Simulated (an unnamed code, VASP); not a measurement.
# Two plane-wave programs on KBr

File INCAR:

```
SYSTEM = KBr
  PREC = Accurate
  ENCUT = 520
  EDIFF = 1E-6
  ISMEAR = 0
  SIGMA = 0.05
  LREAL = .False.
  LASPH = .True.
  NELM = 100
  ALGO = Normal
  ISIF = 2
  LWAVE = .False.
  LCHARG = .True.
  GGA = PE
  LELF = .True.
  LVHAR = .True.
  NBANDS = 15
```

File KPOINTS:

```
Automatic mesh
0
Gamma
  6 6 6
  0 0 0
```

POSCAR

```
KBr
1.0
    0.0000000000      3.2925000000      3.2925000000
    3.2925000000      0.0000000000      3.2925000000
    3.2925000000      3.2925000000      0.0000000000
K Br
1 1
Direct
   -0.0911161731      0.0000000000      0.0000000000
    0.5000000000      0.5000000000      0.5000000000
```

Input for the unnamed code:

```yaml
crystal:
  lattice:
    - [0.0, 3.2925, 3.2925]
    - [3.2925, 0.0, 3.2925]
    - [3.2925, 3.2925, 0.0]
  atoms:
    - { symbol: K, position: [-0.0911161731, 0.0, 0.0] }
    - { symbol: Br, position: [0.5, 0.5, 0.5] }
basis:
  ecutwfc: 420
kpoints:
  mp_grid: { grid: [6, 6, 6] }
hamiltonian:
  xc: pbe
scf:
  occupations: { method: gaussian, width: 0.05 }
output:
  forces: true
  stress: true
  eigenvalues: true
```

Alike in both runs: task single point; functional PBE; k mesh 6 × 6 × 6; occupations gaussian, width 0.05 eV; no spin polarisation.

|  | VASP | unnamed code |
| --- | --- | --- |
| version | VASP 6.6.1 | unnamed code |
| potentials or method | VASP PAW PBE potentials, release 64 (K_sv, Br) | scalar-relativistic, plane waves, PAW |
| plane-wave cutoff (eV) | 520 | 420 |
| valence electrons in the cell | 16 | 16 |

|  | VASP | unnamed code | unnamed code less VASP |
| --- | --- | --- | --- |
| gap on the k mesh at the Fermi level (eV) | 4.50 | 4.50 | +0.002 |
| least direct gap on the mesh (eV) | 4.50 | 4.50 | +0.002 |
| pressure (GPa) | 1.9 | 1.9 | -0.05 |
| traceless stress, the component that is largest in VASP (GPa) | -1.30 | -1.29 | +0.020 |
| rms of the force components (eV/Å) | 0.353 | 0.348 | -0.0052 |

Atom by atom the forces differ by 0.005 eV/Å (rms over components). The functional is the same, so the differences come from potentials, cutoffs and numerics.

Time and hardware:

|  | unnamed code | VASP |
| --- | --- | --- |
| wall time | 4.6 s | not given |
| run on | 1 thread | 1 core |
| processor | not recorded | Intel Xeon Platinum 8375C (Ice Lake) |
| launch command | `dft run input.yaml --threads 1 --pin off --max-ram 1228MiB --backend cpu --events-out ev --progress --plain --runs-dir out` | `mpirun -np 1 vasp_std > vasp.out` |

Each run was timed once on a shared host, so it is rough. A run may also have computed things that aren't shown. The unnamed code was a development build.
